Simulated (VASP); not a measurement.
# SiB7P7C (an interface model) in VASP: further runs

The runs below take SiB7P7C (an interface model) through single point, with PBEsol.

Program: VASP 6.6.1. These are calculated values, not measurements. Logs are shortened: lines on timing, memory, paths and dates and some standing lists are left out, and cuts for length are marked.

## 1. The cell of the first run

The cell holds layers of an interface, 16 atoms: a = 3.081 Å, b = 4.357 Å, c = 12.923 Å, α = 90.00°, β = 90.00°, γ = 90.00°.

## 2. Single point, PBEsol

Input file INCAR:

```
SYSTEM = SiB7P7C
PREC     = Accurate       ! precision mode
ENCUT    = 520            ! plane-wave cutoff, eV
EDIFF    = 1E-6           ! SCF threshold, eV
ISMEAR   = -1             ! smearing method
SIGMA    = 0.05           ! smearing width, eV
LREAL    = .FALSE.        ! projectors in reciprocal space
LASPH    = .TRUE.         ! aspherical terms in the spheres
NELM     = 120            ! most SCF steps
ALGO     = Normal         ! electronic algorithm
ISIF     = 2              ! what is computed and relaxed
LWAVE    = .FALSE.        ! write WAVECAR
LCHARG   = .FALSE.        ! write CHGCAR
GGA      = PS             ! functional
NBANDS   = 46             ! bands
GGA_COMPAT= .FALSE.
```

Input file KPOINTS:

```
regular mesh
0
G
  6 4 2
  0 0 0
```

Input file POSCAR:

```
SiB7P7C
1.0
    2.1784270000     -2.1784270000      0.0000000000
    0.0000000000      0.0000000000      4.3568530000
   -9.1376415133     -9.1376415133      0.0000000000
B Si P C
7 1 7 1
Direct
    0.0000000000      0.0112420000      0.4966030000
    0.0000000000      0.0107910000      0.7440030000
    0.0000000000      0.0108610000      0.2492020000
    0.5000000000      0.5148100000      0.8835800000
    0.5000000000      0.5103610000      0.3699730000
    0.5000000000      0.5103200000      0.6232360000
    0.5000000000      0.5149540000      0.1096510000
    0.0000000000      0.9297640000      0.9966200000
    0.0000000000      0.2581840000      0.8664190000
    0.0000000000      0.2547560000      0.3726110000
    0.0000000000      0.2547210000      0.6205980000
    0.0000000000      0.2583250000      0.1267890000
    0.5000000000      0.7541040000      0.7506270000
    0.5000000000      0.7541920000      0.2425900000
    0.5000000000      0.7554900000      0.4966070000
    0.5000000000      0.6971250000      0.9966030000
```

Potentials or basis: VASP PAW PBE potentials, release 64 (B, Si, P, C).

Command:

```bash
cat potpaw_PBE.64/B/POTCAR potpaw_PBE.64/Si/POTCAR potpaw_PBE.64/P/POTCAR potpaw_PBE.64/C/POTCAR > POTCAR
mpirun -np 1 vasp_std > vasp.out
```

OUTCAR:

```text
SYSTEM = SiB7P7C
   PREC = Accurate
   ENCUT = 520
   EDIFF = 1E-6
   ISMEAR = -1
   LREAL = .FALSE.
   LASPH = .TRUE.
   NELM = 120
   ISIF = 2
   GGA = PS

 ion  position               nearest neighbor table
   1  0.000  0.011  0.497-  15 1.90  15 1.90  11 1.92  10 1.92
   2  0.000  0.011  0.744-  13 1.91  13 1.91   9 1.91  11 1.92
   3  0.000  0.011  0.249-  14 1.91  14 1.91  12 1.91  10 1.92
   4  0.500  0.515  0.884-  16 1.66   9 1.92   9 1.92  13 2.01
   5  0.500  0.510  0.370-  10 1.90  10 1.90  15 1.95  14 1.96
   6  0.500  0.510  0.623-  11 1.90  11 1.90  15 1.95  13 1.96
[... 8 lines left out ...]
  15  0.500  0.755  0.497-   1 1.90   1 1.90   5 1.95   6 1.95
  16  0.500  0.697  0.997-   7 1.66   4 1.66   8 1.84   8 1.84

  LATTYP: Found a simple orthorhombic cell.
 ALAT       =     3.0807610080
 B/A-ratio  =     1.4142132378
 C/A-ratio  =     4.1946053337

  Lattice vectors:

 A1 = (   2.1784270000,  -2.1784270000,   0.0000000000)
 A2 = (   0.0000000000,   0.0000000000,   4.3568530000)
 A3 = (  -9.1376415133,  -9.1376415133,   0.0000000000)

Analysis of symmetry for initial positions (statically):
=====================================================================
 Subroutine PRICEL returns:
 Original cell was already a primitive cell.

 Routine SETGRP: Setting up the symmetry group for a
 simple orthorhombic supercell.

 Subroutine GETGRP returns: Found  2 space group operations
 (whereof  2 operations were pure point group operations)
 out of a pool of  8 trial point group operations.

The static configuration has the point symmetry C_1h.

Analysis of symmetry for dynamics (positions and initial velocities):
=====================================================================
 Subroutine PRICEL returns:
 Original cell was already a primitive cell.

 Routine SETGRP: Setting up the symmetry group for a
 simple orthorhombic supercell.

 Subroutine GETGRP returns: Found  2 space group operations
 (whereof  2 operations were pure point group operations)
 out of a pool of  8 trial point group operations.

The dynamic configuration has the point symmetry C_1h.

 Subroutine INISYM returns: Found  2 space group operations
 (whereof  2 operations are pure point group operations),
 and found     1 'primitive' translations

----------------------------------------------------------------------------------------

[... 122 lines left out ...]
   NSW    =      0    number of steps for IOM
   IBRION =     -1    ionic relax: 0-MD 1-quasi-New 2-CG
   NFREE  =      0    steps in history (QN), initial steepest desc. (CG)
   ISIF   =      2    stress and relaxation
   ISYM   =      2    0-nonsym 1-usesym 2-fastsym
   POTIM  = 0.5000    time-step for ionic-motion
   TEBEG  =    0.0;   TEEND  =   0.0 temperature during run
   PSTRESS=    0.0 pullay stress
   NELECT =      64.0000    total number of electrons
   NUPDOWN=      -1.0000    fix difference up-down
   EMIN   =  10.00;   EMAX   =-10.00  energy-range for DOS
   EFERMI =   0.00;   METHOD = LEGACY
   ISMEAR =    -1;   SIGMA  =   0.05  broadening in eV -4-tet -1-fermi 0-gaus
   EFERMI_NEDOS =   21; number of points for ismear=-14 and -15
   IALGO  =     38    algorithm
   IMIX   =      4    mixing-type and parameters
     AMIX     =   0.40;   BMIX     =  1.00
     AMIX_MAG =   1.60;   BMIX_MAG =  1.00
  volume/ion in A,a.u.               =      10.84        73.16
  Fermi-wavevector in a.u.,A,eV,Ry     =   1.174198  2.218913 18.758922  1.378742
  Thomas-Fermi vector in A             =   2.310599
   LORBIT       =      0    0 simple, 1 ext, 2 COOP (PROOUT), +10 PAW based schemes
   GGA     = PS    functional components
   LHFCALC =     F    Hartree Fock is set to
   AEXX    =    0.0000 exact exchange contribution
   IVDW    =     0    specifies the selected vdW correction
   LEPSILON=     F    determine dielectric tensor
   LRPA    =     F    only Hartree local field effects (RPA)
 non-spin polarized calculation
  energy-cutoff  :      520.00
  volume of cell :      173.45
 maximum number of plane-waves:      4712
 NGX is ok and might be reduce to    24

 number of electron      64.0000003 magnetization

 Free energy of the ion-electron system (eV)
  ---------------------------------------------------
  ext. energy  EPLUGINS =         0.00000000
  ---------------------------------------------------
  free energy    TOTEN  =      -109.98449464 eV

  energy without entropy =     -109.98318598  energy(sigma->0) =     -109.98384031

 E-fermi :   8.7392     XC(G=0): -11.3630

 val. band max:        8.5975255360   @ k =   0.0000   0.0000   0.0000
 cond. band min:       8.8625110964   @ k =   0.0000   0.0000   0.0000
 fundamental gap:      0.2649855605
 Fermi energy:         8.7392095882

 k-point     1 :       0.0000    0.0000    0.0000
  band No.  band energies     occupation
      1      -7.8335      2.00000
      2      -7.1165      2.00000
      3      -7.0678      2.00000
      4      -5.1013      2.00000
      5      -4.9560      2.00000
      6      -2.8712      2.00000
[... 1117 lines left out ...]
     43      13.4802      0.00000
     44      13.7831      0.00000
 [bands above 44 left out]

------------------------ aborting loop because EDIFF is reached ----------------------------------------

  FORCE on cell =-STRESS in cart. coord.  units (eV):
  Direction    XX          YY          ZZ          XY          YZ          ZX
  --------------------------------------------------------------------------------------
  -------------------------------------------------------------------------------------
  Total       10.1329351     10.1329351     16.5156132    -10.0541604     -0.0009479     -0.0009479
  in kB       93.5978375     93.5978375    152.5545815    -92.8701960     -0.0087558     -0.0087557
  external PRESSURE =     113.2500855 kB  Pullay stress =       0.0000000 kB

 VOLUME and BASIS-vectors are now :
 -----------------------------------------------------------------------------
  energy-cutoff  :      520.00
  volume of cell :      173.45
      direct lattice vectors                 reciprocal lattice vectors
     2.178427000 -2.178427000  0.000000000     0.229523413 -0.229523413  0.000000000
     0.000000000  0.000000000  4.356853000     0.000000000  0.000000000  0.229523466
    -9.137641513 -9.137641513  0.000000000    -0.054718715 -0.054718715  0.000000000

 POSITION                                       TOTAL-FORCE (eV/Angst)
 -----------------------------------------------------------------------------------
     -4.53778     -4.53778      0.04898        -0.000046     -0.000046      0.005995
     -6.79843     -6.79843      0.04701        -0.000083     -0.000083      0.003615
     -2.27712     -2.27712      0.04732         0.000242      0.000242      0.005450
     -6.98462     -9.16305      2.24295         0.005816      0.005816      0.003202
     -2.29147     -4.46989      2.22357        -0.000007     -0.000007      0.003592
     -4.60569     -6.78412      2.22339        -0.000174     -0.000174      0.004102
[... 8 lines left out ...]
     -3.44860     -5.62703      3.29156         0.000167      0.000167     -0.005999
     -8.01739    -10.19581      3.03727        -0.001165     -0.001165     -0.003238
 -----------------------------------------------------------------------------------
    total drift:                               -0.000083     -0.000083      0.000692

  FREE ENERGIE OF THE ION-ELECTRON SYSTEM (eV)
  ---------------------------------------------------
  free  energy   TOTEN  =      -109.9844946412 eV

  energy  without entropy=     -109.9831859841  energy(sigma->0) =     -109.98384031
```

Wall time 3.5 min (1 thread of Intel Xeon (Emerald Rapids), shared host); peak memory 0.35 GiB.

What came out:

- Free energy: -109.9845 eV
- Pressure: 11.3 GPa
- Largest force: 0.020 eV/Å
- Band gap on the k mesh: 0.27 eV

Forces in eV/Å, atoms in the order of the input:
```
B    0.000  0.000  0.006
B    0.000  0.000  0.004
B    0.000  0.000  0.005
B    0.006  0.006  0.003
B    0.000  0.000  0.004
B    0.000  0.000  0.004
B   -0.004 -0.004 -0.001
Si   0.002  0.002  0.019
P   -0.003 -0.003 -0.008
P    0.001  0.001 -0.004
P   -0.001 -0.001 -0.004
P    0.001  0.001 -0.013
P    0.002  0.002 -0.003
P   -0.003 -0.003 -0.003
P    0.000  0.000 -0.006
C   -0.001 -0.001 -0.003
```

Caveat: semilocal functionals underestimate gaps, and a narrow one can read as zero; the PAW data sets were made with another functional, which shifts forces and pressure a little.

## 3. Single point, PBEsol

This run uses another cell than the first one, of 10.93 Å³/atom.

Input file INCAR:

```
SYSTEM = SiB7P7C
  ALGO = Normal
  EDIFF = 1E-6
  ENCUT = 520
  GGA = PS
  GGA_COMPAT = .False.
  ISIF = 2
  ISMEAR = -1
  LASPH = .True.
  LCHARG = .False.
  LREAL = .False.
  LWAVE = .False.
  NBANDS = 46
  NELM = 120
  PREC = Accurate
  SIGMA = 0.05
```

Input file KPOINTS:

```
k-points
0
Gamma
  6 4 2
  0 0 0
```

Input file POSCAR:

```
SiB7P7C
1.0
    2.1784270000     -2.1784270000      0.0000000000
    0.0000000000      0.0000000000      4.3568530000
   -9.2139230000     -9.2139230000      0.0000000000
B Si P C
7 1 7 1
Direct
    0.0000000000      0.0000000000      0.4961220000
    0.0000000000      0.0000000000      0.7480610000
    0.0000000000      0.0000000000      0.2441830000
    0.5000000000      0.5000000000      0.8740310000
    0.5000000000      0.5000000000      0.3701530000
    0.5000000000      0.5000000000      0.6220920000
    0.5000000000      0.5000000000      0.1182140000
    0.0000000000      0.0000000000      0.0000000000
    0.0000000000      0.2500000000      0.8740310000
    0.0000000000      0.2500000000      0.3701530000
    0.0000000000      0.2500000000      0.6220920000
    0.0000000000      0.2500000000      0.1182140000
    0.5000000000      0.7500000000      0.7480610000
    0.5000000000      0.7500000000      0.2441830000
    0.5000000000      0.7500000000      0.4961220000
    0.5000000000      0.7500000000      0.0000000000
```

Potentials or basis: VASP PAW PBE potentials, release 64 (B, Si, P, C).

Command:

```bash
cat potpaw_PBE.64/B/POTCAR potpaw_PBE.64/Si/POTCAR potpaw_PBE.64/P/POTCAR potpaw_PBE.64/C/POTCAR > POTCAR
mpirun -np 1 vasp_std > vasp.out
```

OUTCAR:

```text
SYSTEM = SiB7P7C
   EDIFF = 1E-6
   ENCUT = 520
   GGA = PS
   ISIF = 2
   ISMEAR = -1
   LASPH = .True.
   LREAL = .False.
   NELM = 120
   PREC = Accurate

 ion  position               nearest neighbor table
   1  0.000  0.000  0.496-  15 1.89  15 1.89  10 1.97  11 1.97
   2  0.000  0.000  0.748-  13 1.89  13 1.89  11 1.97   9 1.97
   3  0.000  0.000  0.244-  14 1.89  14 1.89  12 1.97  10 1.97
   4  0.500  0.500  0.874-   9 1.89   9 1.89  16 1.97  13 1.97
   5  0.500  0.500  0.370-  10 1.89  10 1.89  15 1.97  14 1.97
   6  0.500  0.500  0.622-  11 1.89  11 1.89  13 1.97  15 1.97
[... 8 lines left out ...]
  15  0.500  0.750  0.496-   1 1.89   1 1.89   5 1.97   6 1.97
  16  0.500  0.750  0.000-   8 1.89   8 1.89   7 1.89   4 1.97

  LATTYP: Found a simple orthorhombic cell.
 ALAT       =     3.0807610080
 B/A-ratio  =     1.4142132378
 C/A-ratio  =     4.2296221081

  Lattice vectors:

 A1 = (   2.1784270000,  -2.1784270000,   0.0000000000)
 A2 = (   0.0000000000,   0.0000000000,   4.3568530000)
 A3 = (  -9.2139230000,  -9.2139230000,   0.0000000000)
[... 206 lines left out ...]
 fundamental gap:      0.4236478252
 Fermi energy:         8.3816108149

 k-point     1 :       0.0000    0.0000    0.0000
  band No.  band energies     occupation
      1      -7.9548      2.00000
      2      -7.2644      2.00000
      3      -7.1756      2.00000
      4      -5.2656      2.00000
      5      -5.0943      2.00000
      6      -2.9752      2.00000
[... 1117 lines left out ...]
     43      13.1980      0.00000
     44      13.3885      0.00000
 [bands above 44 left out]

------------------------ aborting loop because EDIFF is reached ----------------------------------------

  FORCE on cell =-STRESS in cart. coord.  units (eV):
  Direction    XX          YY          ZZ          XY          YZ          ZX
  --------------------------------------------------------------------------------------
  -------------------------------------------------------------------------------------
  Total       14.6033760     14.6033760     19.6457783     -8.0969728     -1.6670466     -1.6670466
  in kB      133.7745066    133.7745066    179.9655294    -74.1724747    -15.2710127    -15.2710127
  external PRESSURE =     149.1715142 kB  Pullay stress =       0.0000000 kB

 VOLUME and BASIS-vectors are now :
 -----------------------------------------------------------------------------
  energy-cutoff  :      520.00
  volume of cell :      174.90
      direct lattice vectors                 reciprocal lattice vectors
     2.178427000 -2.178427000  0.000000000     0.229523413 -0.229523413  0.000000000
     0.000000000  0.000000000  4.356853000     0.000000000  0.000000000  0.229523466
    -9.213923000 -9.213923000  0.000000000    -0.054265702 -0.054265702  0.000000000

 POSITION                                       TOTAL-FORCE (eV/Angst)
 -----------------------------------------------------------------------------------
     -4.57123     -4.57123      0.00000         0.002075      0.002075      0.625652
     -6.89258     -6.89258      0.00000         0.092113      0.092113      0.535742
     -2.24988     -2.24988      0.00000        -0.111622     -0.111622      0.524327
     -6.96404     -9.14247      2.17843        -1.207851     -1.207851      2.123759
     -2.32135     -4.49977      2.17843        -0.029844     -0.029844      0.739293
     -4.64269     -6.82112      2.17843         0.023377      0.023377      0.717864
[... 8 lines left out ...]
     -3.48202     -5.66044      3.26764        -0.003699     -0.003699     -0.704336
      1.08921     -1.08921      3.26764         0.098951      0.098951     -1.665520
 -----------------------------------------------------------------------------------
    total drift:                               -0.000053     -0.000053     -0.000371

  FREE ENERGIE OF THE ION-ELECTRON SYSTEM (eV)
  ---------------------------------------------------
  free  energy   TOTEN  =      -107.2219328968 eV

  energy  without entropy=     -107.2214443396  energy(sigma->0) =     -107.22168862
```

OSZICAR:

```text
N       E                     dE             d eps       ncg     rms          rms(c)
DAV:   1     0.191814198844E+03    0.19181E+03   -0.28468E+04  2208   0.124E+03
DAV:   2    -0.977541882555E+02   -0.28957E+03   -0.27172E+03  2848   0.216E+02
DAV:   3    -0.113491152526E+03   -0.15737E+02   -0.15535E+02  2808   0.478E+01
DAV:   4    -0.113759874171E+03   -0.26872E+00   -0.26755E+00  2816   0.695E+00
DAV:   5    -0.113764975355E+03   -0.51012E-02   -0.50940E-02  2716   0.903E-01    0.220E+01
DAV:   6    -0.108171251592E+03    0.55937E+01   -0.87615E+00  2758   0.113E+01    0.127E+01
DAV:   7    -0.107289930633E+03    0.88132E+00   -0.44591E+00  2724   0.742E+00    0.282E+00
DAV:   8    -0.107222772329E+03    0.67158E-01   -0.36579E-01  2642   0.255E+00    0.117E+00
DAV:   9    -0.107221442632E+03    0.13297E-02   -0.47655E-02  2710   0.948E-01    0.446E-01
DAV:  10    -0.107221953124E+03   -0.51049E-03   -0.36765E-03  2718   0.236E-01    0.166E-01
DAV:  11    -0.107221926318E+03    0.26806E-04   -0.55360E-04  2732   0.907E-02    0.407E-02
DAV:  12    -0.107221928547E+03   -0.22284E-05   -0.63876E-05  2942   0.387E-02    0.236E-02
DAV:  13    -0.107221932130E+03   -0.35832E-05   -0.10531E-05  2636   0.134E-02    0.132E-02
DAV:  14    -0.107221932897E+03   -0.76669E-06   -0.36901E-06  2390   0.837E-03
   1 F= -.10722193E+03 E0= -.10722169E+03  d E =-.488557E-03
```

Wall time 3 min (1 thread of Intel Xeon (Emerald Rapids), shared host); peak memory 0.35 GiB.

What came out:

* Free energy: -107.2219 eV
* Pressure: 14.9 GPa
* Largest force: 10.150 eV/Å
* Band gap on the k mesh: 0.42 eV

Forces on the atoms (eV/Å):
```
B    0.002  0.002  0.626
B    0.092  0.092  0.536
B   -0.112 -0.112  0.524
B   -1.208 -1.208  2.124
B   -0.030 -0.030  0.739
B    0.023  0.023  0.718
B    1.180  1.180  2.283
Si   1.791  1.791 -9.829
P    3.454  3.454  2.830
P    0.018  0.018 -0.617
P   -0.018 -0.018 -0.615
P   -5.210 -5.210  4.616
P   -0.056 -0.056 -0.753
P   -0.021 -0.021 -0.811
P   -0.004 -0.004 -0.704
C    0.099  0.099 -1.666
```

Levels at points of the mesh, in eV from the valence-band top:
```csv
k point,band 29,band 30,band 31,band 32,band 33,band 34,band 35,band 36
"(0.00, 0.00, 0.00)",-0.44,-0.09,-0.01,0.00,0.42,1.73,2.26,2.50
"(0.50, 0.00, 0.00)",-3.65,-3.57,-2.56,-2.09,0.99,1.29,1.46,1.75
"(0.00, 0.50, 0.00)",-1.80,-1.58,-1.39,-1.36,1.21,1.77,3.21,3.50
"(0.50, 0.50, 0.00)",-2.33,-1.86,-1.84,-1.67,3.08,3.18,3.83,3.96
"(0.00, 0.00, 0.50)",-0.94,-0.77,-0.14,-0.09,1.67,1.71,1.95,2.01
"(0.50, 0.00, 0.50)",-3.37,-3.31,-3.07,-2.57,1.10,1.68,1.75,1.93
"(0.00, 0.50, 0.50)",-1.62,-1.55,-1.53,-1.45,1.87,2.27,2.33,2.75
"(0.50, 0.50, 0.50)",-2.39,-2.35,-2.27,-2.01,3.48,3.70,3.76,3.87
```

Caveat: semilocal functionals underestimate gaps, and a narrow one can read as zero; the PAW data sets were made with another functional, which shifts forces and pressure a little.
